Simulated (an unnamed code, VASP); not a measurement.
# Ir in VASP and in the unnamed code

```
Ir
1.0
     0.00000   -1.93533   -1.93533
     0.00000    1.93533   -1.93533
     3.87066    0.00000    0.00000
Ir
2
Direct
  0.49731 0.50280 0.50146
  0.00269 0.99720 0.99854
```

Change from the starting cell: all atoms moved at random, sigma 0.05 Å a component.

Alike in both runs: task single point; functional PBE; k mesh 12 × 12 × 10; occupations gaussian, width 0.15 eV; no spin polarisation.

|  | VASP | unnamed code |
| --- | --- | --- |
| version | VASP 6.6.1 | unnamed code |
| potentials or method | VASP PAW PBE potentials, release 64 (Ir) | scalar-relativistic, plane waves, PAW |
| plane-wave cutoff (eV) | 520 | 420 |
| valence electrons in the cell | 18 | 34 |

VASP gave:

```
gap on the k mesh at the Fermi level (eV)                     : none
pressure (GPa)                                                : 0.5
traceless stress, the component that is largest in VASP (GPa) : 0.17
rms of the force components (eV/Å)                            : 0.118
```

Problem. Which values does the unnamed code return?

Solution. gap on the k mesh at the Fermi level (eV): none; pressure (GPa): 0.0; traceless stress, the component that is largest in VASP (GPa): 0.16; rms of the force components (eV/Å): 0.117.

Atom by atom the forces differ by 0.001 eV/Å (rms over components). A gap of «none» marks a metal or a gap that the smearing closes. VASP's potentials hold 18 valence electrons a cell and the unnamed code's 34, so a difference there can come from the potentials and not from the codes.

Spin-orbit coupling is off throughout.

Time and hardware:

|  | VASP | unnamed code |
| --- | --- | --- |
| wall time | not given | 10 s |
| run on | 1 core | 2 threads |
| processor | Intel Xeon 6975P-C (Granite Rapids) | Intel Xeon Platinum 8259CL (Skylake/Cascade Lake) |
| launch command | `mpirun -np 1 vasp_std > vasp.out` | `dft run input.yaml --threads 2 --pin off --max-ram 5120MiB --backend cpu --events-out ev --progress --plain --runs-dir out` |

Each run was timed once on a shared host, so it is rough. A run may also have computed things that aren't shown. The unnamed code was a development build.
